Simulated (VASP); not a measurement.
# SiO2 in VASP: notebook, part 2 of 2

VASP 6.6.1. Earlier steps stand in the parts before.

### 4 Relaxation of cell and atoms, PBE+D3(BJ)

INCAR

```
ALGO     = Normal         # electronic algorithm
EDIFF    = 1E-6           # SCF threshold, eV
EDIFFG   = -0.01          # ionic threshold
ENCUT    = 600            # plane-wave cutoff, eV
GGA      = PE             # functional
IBRION   = 2              # ionic algorithm
ISIF     = 3              # what is computed and relaxed
ISMEAR   = 0              # smearing method
IVDW     = 12             # dispersion correction
LASPH    = T              # aspherical terms in the spheres
LCHARG   = F              # write CHGCAR
LREAL    = F              # projectors in reciprocal space
LWAVE    = F              # write WAVECAR
NELM     = 60             # most SCF steps
NSW      = 100            # ionic steps
PREC     = Accurate       # precision mode
SIGMA    = 0.02           # smearing width, eV
```

KPOINTS

```
k-points
0
Gamma
  12 12 4
```

POSCAR

```
SiO2
1.0
    2.6872836468      0.0000000000      0.0000000000
   -1.3436418234      2.3272559053      0.0000000000
    0.0000000000      0.0000000000      9.1372055353
Si O
2 4
Direct
    0.3333333333      0.6666666667      0.1011147139
    0.6666666667      0.3333333333      0.6011147139
    0.0000000000      0.0000000000      0.2012090606
    0.6666666667      0.3333333333      0.0009605655
    0.0000000000      0.0000000000      0.7012090606
    0.3333333333      0.6666666667      0.5009605655
```

Potentials or basis: VASP PAW PBE potentials, release 64 (Si, O).

Launch:

```console
cat potpaw_PBE.64/Si/POTCAR potpaw_PBE.64/O/POTCAR > POTCAR
mpirun -np 1 vasp_std > vasp.out
```

OUTCAR:

```text
EDIFF = 1E-6
   EDIFFG = -0.01
   ENCUT = 600
   GGA = PE
   IBRION = 2
   ISIF = 3
   ISMEAR = 0
   IVDW = 12
   LASPH = T
   LREAL = F
   NELM = 60
   NSW = 100
   PREC = Accurate
 IVDW          = 12

 ion  position               nearest neighbor table
   1  0.333  0.667  0.101-   3 1.80   3 1.80   3 1.80   4 1.80   4 1.80   4 1.80
   2  0.667  0.333  0.601-   5 1.80   5 1.80   5 1.80   6 1.80   6 1.80   6 1.80
   3  0.000  0.000  0.201-   1 1.80   1 1.80   1 1.80
   4  0.667  0.333  0.001-   1 1.80   1 1.80   1 1.80
   5  0.000  0.000  0.701-   2 1.80   2 1.80   2 1.80
   6  0.333  0.667  0.501-   2 1.80   2 1.80   2 1.80

  LATTYP: Found a hexagonal cell.
 ALAT       =     2.6872836468
 C/A-ratio  =     3.4001641569

  Lattice vectors:

 A1 = (   2.6872836468,   0.0000000000,   0.0000000000)
 A2 = (  -1.3436418234,   2.3272559053,   0.0000000000)
 A3 = (   0.0000000000,   0.0000000000,   9.1372055353)

Analysis of symmetry for initial positions (statically):
=====================================================================
 Subroutine PRICEL returns:
 Original cell was already a primitive cell.

 Routine SETGRP: Setting up the symmetry group for a
 hexagonal supercell.

 Subroutine GETGRP returns: Found 12 space group operations
 (whereof  6 operations were pure point group operations)
 out of a pool of 24 trial point group operations.

The static configuration has the point symmetry C_3v.
 The point group associated with its full space group is C_6v.

[... 155 lines left out ...]
  energy-cutoff  :      600.00
  volume of cell :       57.14
 maximum number of plane-waves:      1957
 NGX is ok and might be reduce to    24
   NGX = 11   NGY = 11   NGZ = 37

--------------------------------------- Ionic step        1  -------------------------------------------

 number of electron      31.9999991 magnetization

 Free energy of the ion-electron system (eV)
  ---------------------------------------------------
  ext. energy  EPLUGINS =         0.00000000
  ---------------------------------------------------
  free energy    TOTEN  =       -45.46147657 eV

  energy without entropy =      -45.46147657  energy(sigma->0) =      -45.46147657

------------------------ aborting loop because EDIFF is reached ----------------------------------------

 Edisp (eV)   -1.12831

 E8    (eV) :    -0.3784
[... 343 lines left out ...]
--------------------------------------- Ionic step        9  -------------------------------------------

 number of electron      31.9999991 magnetization

 Free energy of the ion-electron system (eV)
  ---------------------------------------------------
  ext. energy  EPLUGINS =         0.00000000
  ---------------------------------------------------
  free energy    TOTEN  =       -45.45358292 eV

  energy without entropy =      -45.45358292  energy(sigma->0) =      -45.45358292

 E-fermi :   4.4915     XC(G=0): -10.8460

 val. band max:        4.3677100718   @ k =   0.0833   0.0833   0.0000
 cond. band min:      10.4568758131   @ k =   0.0000   0.0000   0.0000
 fundamental gap:      6.0891657413
 Fermi energy:         4.4914665608

 k-point     1 :       0.0000    0.0000    0.0000
  band No.  band energies     occupation
      1     -17.1846      2.00000
      2     -17.1048      2.00000
      3     -13.4572      2.00000
      4     -13.2597      2.00000
      5      -1.0805      2.00000
      6       0.0137      2.00000
[... 541 lines left out ...]
     19      13.9808      0.00000
     20      14.6349      0.00000

 [... further k-points ...]

------------------------ aborting loop because EDIFF is reached ----------------------------------------

 Edisp (eV)   -1.13682

 E8    (eV) :    -0.3814
[... 29 lines left out ...]
  FREE ENERGIE OF THE ION-ELECTRON SYSTEM (eV)
  ---------------------------------------------------
  free  energy   TOTEN  =       -46.5903992487 eV

  energy  without entropy=      -46.5903992487  energy(sigma->0) =      -46.59039925

 reached required accuracy - stopping structural energy minimisation
```

OSZICAR:

```text
N       E                     dE             d eps       ncg     rms          rms(c)
DAV:   1     0.198894534886E+03    0.19889E+03   -0.19321E+04  2280   0.171E+03
DAV:   2    -0.401291047274E+02   -0.23902E+03   -0.23145E+03  3028   0.346E+02
DAV:   3    -0.495710515516E+02   -0.94419E+01   -0.94103E+01  2736   0.745E+01
[... 64 lines left out ...]
DAV:   2    -0.454540729478E+02    0.17867E-02   -0.85961E-03  2300   0.753E-01    0.120E-01
DAV:   3    -0.454536446635E+02    0.42828E-03   -0.95314E-04  2456   0.241E-01    0.418E-02
DAV:   4    -0.454535845957E+02    0.60068E-04   -0.19989E-04  2644   0.109E-01    0.104E-02
DAV:   5    -0.454535833265E+02    0.12692E-05   -0.15195E-05  2672   0.321E-02    0.741E-03
DAV:   6    -0.454535829234E+02    0.40314E-06   -0.46293E-07  1380   0.617E-03
   9 F= -.46590399E+02 E0= -.46590399E+02  d E =-.366403E-03
```

CONTCAR:

```text
SiO2
   1.00000000000000
     2.6888002613087991    0.0000000000000000    0.0000000000000000
    -1.3444001306543996    2.3285693319923628   -0.0000000000000000
     0.0000000000000000    0.0000000000000000    9.0666156364535890
  Si              O
     2     4
Direct
     0.3333333332999970    0.6666666667000030    0.1011162804427144
     0.6666666667000030    0.3333333332999970    0.6011162804427145
     0.0000000000000000    0.0000000000000000    0.2019295354044522
     0.6666666667000030    0.3333333332999970    0.0002385241528380
     0.0000000000000000    0.0000000000000000    0.7019295354044522
     0.3333333332999970    0.6666666667000030    0.5002385241528381

  0.00000000E+00  0.00000000E+00  0.00000000E+00
  0.00000000E+00  0.00000000E+00  0.00000000E+00
  0.00000000E+00  0.00000000E+00  0.00000000E+00
  0.00000000E+00  0.00000000E+00  0.00000000E+00
  0.00000000E+00  0.00000000E+00  0.00000000E+00
  0.00000000E+00  0.00000000E+00  0.00000000E+00
```

Run time: 2.1 min. Hardware: 1 thread of Intel Xeon 6975P-C (Granite Rapids), shared host; peak memory 0.25 GiB.

Results:

| Quantity | Value |
| --- | --- |
| Free energy | -46.5904 eV |
| Relaxed volume | 9.46 Å³/atom |
| Relaxed cell | a = 2.689 Å, b = 2.689 Å, c = 9.067 Å, α = 90.00°, β = 90.00°, γ = 120.00° |
| Space group after relaxing (to 0.05 Å) | P6_3mc (No. 186) |
| Energy gained by relaxing | 0.1 meV/atom |
| Ionic steps | 9 |
| Pressure after relaxing | 0.1 GPa |
| Band gap on the k mesh | 6.09 eV, indirect (least direct gap 6.32 eV) |
| Dispersion energy per atom | -0.189 eV |

Stress tensor (GPa, compression positive):
```
0.14 0.00 0.00
0.00 0.14 0.00
0.00 0.00 0.03
```

The path:
```
step  energy change (eV)  largest force (eV/Å)  pressure (GPa)  volume (Å³)
   1              0.0000                0.0120            0.28        57.14
   2              0.0000                0.0197           -0.53        57.28
   3             -0.0002                0.0052           -0.17        57.22
   4             -0.0002                0.0209           -0.08        57.17
   5             -0.0003                0.0239           -0.07        57.17
   6             -0.0004                0.0203           -0.05        57.11
   7             -0.0006                0.0110            0.02        56.94
   8             -0.0005                0.0088            0.18        56.60
   9             -0.0006                0.0018            0.10        56.77
```

Final structure:
```
Si O
1.0
     2.68880    0.00000    0.00000
    -1.34440    2.32857    0.00000
     0.00000    0.00000    9.06662
Si O
2 4
Direct
  0.33333 0.66667 0.10112
  0.66667 0.33333 0.60112
  0.00000 0.00000 0.20193
  0.66667 0.33333 0.00024
  0.00000 0.00000 0.70193
  0.33333 0.66667 0.50024
```

### 5 Overview

```tsv
task	cell	k mesh	cutoff (eV)	smearing	gap on the mesh (eV)	pressure (GPa)	largest force (eV/Å)
single point	a = 2.687, b = 4.654, c = 9.171 Å, 12 atoms	6 × 4 × 2	520	gaussian 0.1 eV	6.14	0.5	0.02
single point	a = 2.687, b = 4.654, c = 9.158 Å, angles 90.0, 89.8, 90.0°, 12 atoms	6 × 4 × 2	520	gaussian 0.1 eV	6.14	0.5	0.02
relaxation of cell and atoms	relaxed from a = 2.687, b = 2.687, c = 9.137 Å, angles 90.0, 90.0, 120.0°, 6 atoms	12 × 12 × 4	600	gaussian 0.02 eV	6.09	0.1	-
```

Alike in all rows: level PBE+D3(BJ); potentials or basis VASP PAW PBE potentials, release 64 (Si, O); no spin polarisation.

Absolute energies hang on the potentials; compare differences alone.
